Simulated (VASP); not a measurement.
Crystal: ZrS.

```
CELL_PARAMETERS angstrom
0.00000 2.62500 2.62500
2.62500 0.00000 2.62500
2.62500 2.62500 0.00000
ATOMIC_POSITIONS crystal
Zr 0.00000 0.00000 0.00000
S 0.50000 0.50000 0.50000
```

- Program: VASP 6.6.1
- Task: relaxation of cell and atoms
- Functional: LDA
- Potentials or basis: VASP PAW LDA potentials, release 64 (Zr_sv, S)
- Cutoff: 500 eV
- k mesh: 13 × 13 × 13
- Occupations: fermi-dirac, width 0.1 eV
- Spin: no spin polarisation

At the start: pressure -8.8 GPa; volume 18.09 Å³/atom.

Where does the relaxation end?

Over 4 steps the energy falls by 33.2 meV/atom and the volume is 16.94 Å³/atom (-6.3 %); space group Fm-3m (No. 225, to 0.1 Å) before and after.

The path:
| step | energy change (eV) | largest force (eV/Å) | pressure (GPa) | volume (Å³) |
| --- | --- | --- | --- | --- |
| 1 | 0.0000 | 0.0000 | -8.77 | 36.18 |
| 2 | 0.0505 | 0.0000 | 15.19 | 31.24 |
| 3 | -0.0664 | 0.0000 | -0.19 | 33.93 |
| 4 | -0.0664 | 0.0000 | 0.01 | 33.89 |

Final structure:
```yaml
crystal:
  lattice:
    - [0.00000, 2.56848, 2.56848]
    - [2.56848, 0.00000, 2.56848]
    - [2.56848, 2.56848, 0.00000]
  atoms:
    - { symbol: Zr, position: [0.00000, 0.00000, 0.00000] }
    - { symbol: S, position: [0.50000, 0.50000, 0.50000] }
```

Caveat: the highest band is partly filled, so the run has too few bands.

The LDA cell relaxation behind this (2 atoms in its input) needed 95 s on one MPI rank of Intel Xeon 8481C. Command: `mpirun -np 1 vasp_std > vasp.out`. The host was shared with other jobs.
